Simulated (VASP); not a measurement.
Crystal: Zr3W4Se.

```xyz
8
Lattice="3.2400 0.0000 0.0000 0.0000 3.2400 0.0000 0.0000 0.0000 13.5000" Properties=species:S:1:pos:R:3 pbc="T T T"
Zr    0.0000    0.0000    6.7500
Zr    1.6200    1.6200   11.6775
Zr    1.6200    1.6200    1.8225
W     0.0000    0.0000    3.6450
W     1.6200    1.6200    5.1975
W     1.6200    1.6200    8.3025
W     0.0000    0.0000    9.8550
Se    0.0000    0.0000    0.0000
```

```yaml
Program: VASP 6.6.1
Task: relaxation of cell and atoms
Functional: PBE
Potentials_or_basis: VASP PAW PBE potentials, release 64 (Zr_sv, W_sv, Se)
Cutoff: 600 eV
k_mesh: 5 × 5 × 2
Occupations: gaussian, width 0.2 eV
Spin: no spin polarisation
```

At the start: pressure 7.8 GPa; volume 17.71 Å³/atom.

Q: Where does the relaxation end?

A: Over 10 steps the energy falls by 93.7 meV/atom and the volume is 18.60 Å³/atom (+5.0 %); space group P4/mmm (No. 123, to 0.1 Å) before and after.

Step by step:
```tsv
step	energy change (eV)	largest force (eV/Å)	pressure (GPa)	volume (Å³)
1	0.0000	3.0762	7.83	141.72
2	-0.2730	0.6245	-11.36	160.19
3	-0.5313	1.4162	-4.69	152.15
4	-0.6615	1.0406	3.34	147.12
5	-0.7189	0.4887	0.21	148.84
6	-0.7397	0.2363	-0.05	148.96
7	-0.7418	0.1362	-0.14	149.01
8	-0.7458	0.0868	0.13	148.71
9	-0.7481	0.1106	0.56	148.25
10	-0.7495	0.0795	-0.15	148.77
```

Final structure:
```xyz
8
Lattice="3.2514 0.0000 0.0000 0.0000 3.2514 0.0000 0.0000 0.0000 14.0725" Properties=species:S:1:pos:R:3 pbc="T T T"
Zr    0.0000    0.0000    7.0363
Zr    1.6257    1.6257   12.1596
Zr    1.6257    1.6257    1.9129
W     0.0000    0.0000    3.7878
W     1.6257    1.6257    5.2248
W     1.6257    1.6257    8.8477
W     3.2514    0.0000   10.2847
Se    0.0000    0.0000    0.0000
```

Caveat: the k points lie up to 0.39 Å⁻¹ apart in the final cell, too coarse for converged energies and pressures of a metal; the relaxation stopped at a loose force limit of 0.08 eV/Å, so its end isn't a converged minimum.

The PBE cell relaxation behind this (8 atoms in its input) took 11 min (wall time) on one MPI rank of Intel Xeon 6975P-C (Granite Rapids). Launch command: `mpirun -np 1 vasp_std > vasp.out`. The host was shared, so the time is rough.
